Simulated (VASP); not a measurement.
The system is CsNdBr4.

```
CELL_PARAMETERS angstrom
5.65662 0.00000 0.00000
0.00000 5.65662 0.00000
0.00000 0.00000 10.48530
ATOMIC_POSITIONS crystal
Cs 0.00000 0.00000 0.00000
Nd 0.50000 0.50000 0.50000
Br 0.00000 0.00000 0.66043
Br 0.00000 0.00000 0.33957
Br 0.50000 0.00000 0.00000
Br 0.00000 0.50000 0.00000
```

The cell was generated, and may not be a known phase.

* Program: VASP 6.6.1
* Task: relaxation of cell and atoms
* Functional: PBE
* Potentials or basis: VASP PAW PBE potentials, release 64 (Cs_sv, Nd_3, Br), 4f in core
* Cutoff: 500 eV
* k mesh: 8 × 8 × 4
* Occupations: gaussian, width 0.1 eV
* Spin: no spin polarisation

At the start: pressure 0.7 GPa; volume 55.92 Å³/atom.

Q: Where does the relaxation end?

A: Over 11 steps the energy falls by 7.0 meV/atom and the volume is 59.45 Å³/atom (+6.3 %); space group P4/mmm (No. 123, to 0.1 Å) before and after.

The path:
```csv
step,energy change (eV),largest force (eV/Å),pressure (GPa),volume (Å³)
1,0.0000,0.0067,0.66,335.50
2,-0.0346,0.0089,0.25,346.79
3,-0.0404,0.0097,0.02,355.07
4,-0.0405,0.0098,0.01,354.64
5,-0.0392,0.0092,0.13,350.70
6,-0.0405,0.0098,0.02,354.16
7,-0.0411,0.0172,0.02,354.85
8,-0.0417,0.0316,0.00,356.16
9,-0.0417,0.0340,0.00,356.38
10,-0.0418,0.0233,0.00,356.48
11,-0.0420,0.0020,0.00,356.69
```

Final structure:
```
Cs Nd Br
1.0
     5.77779    0.00000    0.00000
     0.00000    5.77779    0.00000
     0.00000    0.00000   10.68480
Cs Nd Br
1 1 4
Direct
  0.00000 0.00000 0.00000
  0.50000 0.50000 0.50000
  0.00000 0.00000 0.65944
  0.00000 0.00000 0.34056
  0.50000 0.00000 0.00000
  0.00000 0.50000 0.00000
```

Caveat: the run has no spin polarisation.

Time and hardware: the PBE cell relaxation behind this (6 atoms in its input) took 71 min (wall time) on one MPI rank of Intel Xeon Platinum 8559C (Emerald Rapids). The command was `mpirun -np 1 vasp_std > vasp.out`. The host was shared, so the time is rough.
